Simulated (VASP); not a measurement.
# Ta (Im-3m) in VASP: notebook

Runs on Ta. Level: PBE+D3(BJ). Tasks: single point, relaxation of cell and atoms.

Everything below comes from runs of VASP 6.6.1. Logs are shortened: lines on timing, memory, paths and dates and some standing lists are left out, and cuts for length are marked.

## Step 1: The cell of the first run

Symmetry: Im-3m, No. 229, cubic system. Conventional cell: a = 3.280 Å, b = 3.280 Å, c = 3.280 Å, α = 90.00°, β = 90.00°, γ = 90.00°. Within 3.7 Å of Ta (site symmetry m-3m) lie 14 Ta at 2.84 to 3.28 Å.

## Step 2: Single point, PBE+D3(BJ)

INCAR reads:

```
PREC = Accurate
ENCUT = 500
EDIFF = 1E-6
ISMEAR = 0
SIGMA = 0.1
LREAL = F
LASPH = T
NELM = 120
ALGO = Normal
ISIF = 2
LWAVE = F
LCHARG = T
GGA = PE
IVDW = 12
LELF = T
LVHAR = T
NBANDS = 12
GGA_COMPAT = F
```

KPOINTS reads:

```
regular mesh
0
Gamma
  8 8 8
```

POSCAR reads:

```
Ta
1.0
   -1.6400000000      1.6400000000      1.6400000000
    1.6400000000     -1.6400000000      1.6400000000
    1.6400000000      1.6400000000     -1.6400000000
Ta
1
Direct
    0.0000000000      0.0000000000      0.0000000000
```

Potentials or basis: VASP PAW PBE potentials, release 64 (Ta_pv).

On the command line:

```sh
cat potpaw_PBE.64/Ta_pv/POTCAR > POTCAR
mpirun -np 1 vasp_std > vasp.out
```

OUTCAR:

```text
PREC = Accurate
   ENCUT = 500
   EDIFF = 1E-6
   ISMEAR = 0
   LREAL = F
   LASPH = T
   NELM = 120
   ISIF = 2
   GGA = PE
   IVDW = 12
 IVDW          = 12

 ion  position               nearest neighbor table
   1  0.000  0.000  0.000-

  LATTYP: Found a body centered cubic cell.
 ALAT       =     3.2800000000

  Lattice vectors:

 A1 = (  -1.6400000000,   1.6400000000,   1.6400000000)
 A2 = (   1.6400000000,  -1.6400000000,   1.6400000000)
 A3 = (   1.6400000000,   1.6400000000,  -1.6400000000)

Analysis of symmetry for initial positions (statically):
=====================================================================
 Subroutine PRICEL returns:
 Original cell was already a primitive cell.

 Routine SETGRP: Setting up the symmetry group for a
 body centered cubic supercell.

 Subroutine GETGRP returns: Found 48 space group operations
 (whereof 48 operations were pure point group operations)
 out of a pool of 48 trial point group operations.

The static configuration has the point symmetry O_h .

Analysis of symmetry for dynamics (positions and initial velocities):
=====================================================================
 Subroutine PRICEL returns:
 Original cell was already a primitive cell.

 Routine SETGRP: Setting up the symmetry group for a
 body centered cubic supercell.

 Subroutine GETGRP returns: Found 48 space group operations
 (whereof 48 operations were pure point group operations)
 out of a pool of 48 trial point group operations.

The dynamic configuration has the point symmetry O_h .

 Subroutine INISYM returns: Found 48 space group operations
 (whereof 48 operations are pure point group operations),
 and found     1 'primitive' translations

----------------------------------------------------------------------------------------

                                     Primitive cell

  volume of cell :      17.6438

  direct lattice vectors                    reciprocal lattice vectors
    -1.640000000  1.640000000  1.640000000     0.000000000  0.304878049  0.304878049
     1.640000000 -1.640000000  1.640000000     0.304878049  0.000000000  0.304878049
     1.640000000  1.640000000 -1.640000000     0.304878049  0.304878049  0.000000000

  length of vectors
     2.840563324  2.840563324  2.840563324     0.431162671  0.431162671  0.431162671

  position of ions in fractional coordinates (direct lattice)
     0.000000000  0.000000000  0.000000000

  ion indices of the primitive-cell ions
   primitive index   ion index
                 1           1

----------------------------------------------------------------------------------------

 KPOINTS: regular mesh

Automatic generation of k-mesh.
 Grid dimensions read from file:
 generate k-points for:    8    8    8

 Generating k-lattice:

  Cartesian coordinates                     Fractional coordinates (reciprocal lattice)
     0.000000000  0.038109756  0.038109756     0.125000000  0.000000000  0.000000000
     0.038109756  0.000000000  0.038109756     0.000000000  0.125000000  0.000000000
     0.038109756  0.038109756  0.000000000     0.000000000  0.000000000  0.125000000

  Length of vectors
     0.053895334  0.053895334  0.053895334

  Shift w.r.t. Gamma in fractional coordinates (k-lattice)
     0.000000000  0.000000000  0.000000000

 Subroutine IBZKPT returns following result:
 ===========================================

 Found     29 irreducible k-points:

 Following reciprocal coordinates:
            Coordinates               Weight
  0.000000  0.000000  0.000000      1.000000
  0.125000  0.000000  0.000000     12.000000
  0.250000  0.000000  0.000000     12.000000
  0.375000  0.000000  0.000000     12.000000
  0.500000  0.000000  0.000000      6.000000
  0.125000  0.125000  0.000000     24.000000
[... 16 lines left out ...]
 -0.250000  0.250000  0.250000      6.000000
 -0.375000  0.375000  0.250000     24.000000
 [... further k-points ...]
   k-points           NKPTS =     29   k-points in BZ     NKDIM =     29   number of bands    NBANDS=     12
   number of dos      NEDOS =    301   number of ions     NIONS =      1
   total plane-waves  NPLWV =  13824
   dimension x,y,z NGX =    24 NGY =   24 NGZ =   24
   dimension x,y,z NGXF=    48 NGYF=   48 NGZF=   48
   ions per type =               1
   NGX,Y,Z   is equivalent  to a cutoff of  14.05, 14.05, 14.05 a.u.
   NGXF,Y,Z  is equivalent  to a cutoff of  28.09, 28.09, 28.09 a.u.
 SYSTEM =  unknown system
   PREC   = accura    normal or accurate (medium, high low for compatibility)
   ISTART =      0    job   : 0-new  1-cont  2-samecut
   ICHARG =      2    charge: 1-file 2-atom 10-const
   ISPIN  =      1    spin polarized calculation?
   LNONCOLLINEAR =      F non collinear calculations
   LSORBIT =      F    spin-orbit coupling
   LASPH  =      T    aspherical Exc in radial PAW
   ENCUT  =  500.0 eV  36.75 Ry    6.06 a.u.   5.18  5.18  5.18*2*pi/ulx,y,z
   NELM   =    120;   NELMIN=  2; NELMDL= -5     # of ELM steps
   EDIFF  = 0.1E-05   stopping-criterion for ELM
   LREAL  =      F    real-space projection
   EDIFFG = 0.1E-04   stopping-criterion for IOM
   NSW    =      0    number of steps for IOM
   IBRION =     -1    ionic relax: 0-MD 1-quasi-New 2-CG
   NFREE  =      0    steps in history (QN), initial steepest desc. (CG)
   ISIF   =      2    stress and relaxation
   ISYM   =      2    0-nonsym 1-usesym 2-fastsym
   POTIM  = 0.5000    time-step for ionic-motion
   TEBEG  =    0.0;   TEEND  =   0.0 temperature during run
   PSTRESS=    0.0 pullay stress
   NELECT =      11.0000    total number of electrons
   NUPDOWN=      -1.0000    fix difference up-down
   EMIN   =  10.00;   EMAX   =-10.00  energy-range for DOS
   EFERMI =   0.00;   METHOD = LEGACY
   ISMEAR =     0;   SIGMA  =   0.10  broadening in eV -4-tet -1-fermi 0-gaus
   EFERMI_NEDOS =   21; number of points for ismear=-14 and -15
   IALGO  =     38    algorithm
   IMIX   =      4    mixing-type and parameters
     AMIX     =   0.40;   BMIX     =  1.00
     AMIX_MAG =   1.60;   BMIX_MAG =  1.00
  volume/ion in A,a.u.               =      17.64       119.07
  Fermi-wavevector in a.u.,A,eV,Ry     =   1.398541  2.642859 26.611867  1.955917
  Thomas-Fermi vector in A             =   2.521689
   LORBIT       =      0    0 simple, 1 ext, 2 COOP (PROOUT), +10 PAW based schemes
   GGA     = PE    functional components
   LHFCALC =     F    Hartree Fock is set to
   AEXX    =    0.0000 exact exchange contribution
   IVDW    =    12    specifies the selected vdW correction
   LEPSILON=     F    determine dielectric tensor
   LRPA    =     F    only Hartree local field effects (RPA)
 non-spin polarized calculation
 Gauss-broadening in eV      SIGMA  =   0.10
  energy-cutoff  :      500.00
  volume of cell :       17.64
 maximum number of plane-waves:       466
 NGX is ok and might be reduce to    24

 number of electron      11.0000002 magnetization

 Free energy of the ion-electron system (eV)
  ---------------------------------------------------
  ext. energy  EPLUGINS =         0.00000000
  ---------------------------------------------------
  free energy    TOTEN  =       -11.82811991 eV

  energy without entropy =      -11.82477194  energy(sigma->0) =      -11.82644593

 E-fermi :   5.6566     XC(G=0): -12.7195

 val. band max:        5.5620534757   @ k =   0.2500   0.0000   0.0000
 cond. band min:       5.7007326990   @ k =  -0.2500   0.2500   0.1250
 fundamental gap:      0.1386792233
 Fermi energy:         5.6565816337

 k-point     1 :       0.0000    0.0000    0.0000
  band No.  band energies     occupation
      1     -27.3094      2.00000
      2     -27.3094      2.00000
      3     -27.3094      2.00000
      4      -2.3413      2.00000
      5       6.4023      0.00000
      6       6.4023      0.00000
      7       6.4023      0.00000
      8       9.7470      0.00000
      9       9.7470      0.00000
     10      20.7606      0.00000
     11      20.7606      0.00000
     12      20.7606      0.00000

 k-point     2 :       0.1250    0.0000    0.0000
  band No.  band energies     occupation
      1     -27.5087      2.00000
      2     -27.3706      2.00000
      3     -27.3106      2.00000
      4      -1.6477      2.00000
      5       5.9673      0.00001
      6       6.2156      0.00000
      7       7.0993      0.00000
      8       9.1937      0.00000
      9       9.7591      0.00000
     10      20.4578      0.00000
     11      21.3139      0.00000
     12      21.9775      0.00000

 k-point     3 :       0.2500    0.0000    0.0000
  band No.  band energies     occupation
      1     -27.9666      2.00000
      2     -27.5156      2.00000
      3     -27.3136      2.00000
      4      -0.0051      2.00000
      5       5.0764      2.00000
      6       5.5621      1.81872
      7       9.0750      0.00000
      8       9.1513      0.00000
      9       9.9375      0.00000
     10      20.4540      0.00000
     11      21.0023      0.00000
     12      22.7319      0.00000
[... 286 lines left out ...]
 k-point    23 :      -0.2500    0.2500    0.2500
  band No.  band energies     occupation
      1     -27.9918      2.00000
      2     -27.7391      2.00000
      3     -27.7391      2.00000
      4       1.9343      2.00000
      5       4.6566      2.00000
      6       6.9432      0.00000
      7       6.9432      0.00000
      8       8.9304      0.00000
      9      10.8288      0.00000
     10      20.3972      0.00000
     11      20.5811      0.00000
     12      25.4585      0.00000

 k-point    24 :      -0.3750    0.3750    0.2500
  band No.  band energies     occupation
      1     -28.2484      2.00000
      2     -27.8917      2.00000
      3     -27.7777      2.00000
      4       2.7887      2.00000
      5       3.6098      2.00000
      6       6.9524      0.00000
      7       7.6571      0.00000
      8      11.2242      0.00000
      9      11.3472      0.00000
     10      19.9597      0.00000
     11      20.4801      0.00000
     12      22.3168      0.00000

 [... further k-points ...]

------------------------ aborting loop because EDIFF is reached ----------------------------------------

 Edisp (eV)   -0.67674

 E8    (eV) :    -0.3544

  FORCE on cell =-STRESS in cart. coord.  units (eV):
  Direction    XX          YY          ZZ          XY          YZ          ZX
  --------------------------------------------------------------------------------------
  -------------------------------------------------------------------------------------
  Total      -0.08213    -0.08213    -0.08213     0.00000    -0.00000    -0.00000
  in kB      -7.45840    -7.45840    -7.45840     0.00000    -0.00000    -0.00000
  external pressure =       -7.46 kB  Pullay stress =        0.00 kB

 VOLUME and BASIS-vectors are now :
 -----------------------------------------------------------------------------
  energy-cutoff  :      500.00
  volume of cell :       17.64
      direct lattice vectors                 reciprocal lattice vectors
    -1.640000000  1.640000000  1.640000000     0.000000000  0.304878049  0.304878049
     1.640000000 -1.640000000  1.640000000     0.304878049  0.000000000  0.304878049
     1.640000000  1.640000000 -1.640000000     0.304878049  0.304878049  0.000000000

 POSITION                                       TOTAL-FORCE (eV/Angst)
 -----------------------------------------------------------------------------------
      0.00000      0.00000      0.00000         0.000000     -0.000000     -0.000000
 -----------------------------------------------------------------------------------
    total drift:                                0.000000      0.000000     -0.000000

  FREE ENERGIE OF THE ION-ELECTRON SYSTEM (eV)
  ---------------------------------------------------
  free  energy   TOTEN  =       -12.5048646119 eV

  energy  without entropy=      -12.5015166453  energy(sigma->0) =      -12.50319063
```

It took 7.6 s on 1 thread of Intel Xeon 8481C, shared host; peak memory 0.15 GiB.

What came out:

- Free energy: -12.5049 eV
- Pressure: -0.7 GPa
- Band gap on the k mesh: zero (an odd number of electrons rules out a gap without spin polarisation)
- Dispersion energy per atom: -0.677 eV

Caveat: spin-orbit coupling is left out, which moves the levels of the heavy elements.

(Continued in part 2 of 2.)

The gap in the log of VASP goes by the Fermi energy; the results here count the filled bands.